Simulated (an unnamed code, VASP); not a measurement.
## Two plane-wave programs on Be

```
Be
1.0
     1.14106   -1.97636   -0.00012
    -3.38964   -1.95706    0.00018
     0.00001    0.00040   -7.09063
Be
8
Direct
  0.50000 0.83167 0.62499
  0.50000 0.83173 0.12499
  0.99993 0.33166 0.62500
  0.00008 0.33174 0.12501
  0.00000 0.66834 0.87500
  0.99997 0.66827 0.37498
  0.50002 0.16833 0.87501
  0.50001 0.16827 0.37501
```

Change from the starting cell: structure listed in a database for this formula (P6_3/mmc, No. 194); cell x4, atoms moved at random (sigma 0.1 Å) and cell strained at random (1.5 %), then relaxed without symmetry.

Alike in both runs: functional PBE; k mesh 10 × 6 × 4; occupations gaussian, width 0.1 eV; no spin polarisation.

The unnamed code relaxed the structure, and its values are those at the end. VASP's run is a single point on that final structure, the one shown.

```csv
,VASP,unnamed code
version,VASP 6.6.1,unnamed code
potentials or method,"VASP PAW PBE potentials, release 64 (Be)","scalar-relativistic, plane waves, PAW"
plane-wave cutoff (eV),520,420
valence electrons in the cell,16,16
```

|  | VASP | unnamed code | unnamed code less VASP |
| --- | --- | --- | --- |
| gap on the k mesh at the Fermi level (eV) | none | none | - |
| pressure (GPa) | 0.2 | 0.0 | -0.15 |

A gap of «none» marks a metal or a gap that the smearing closes.
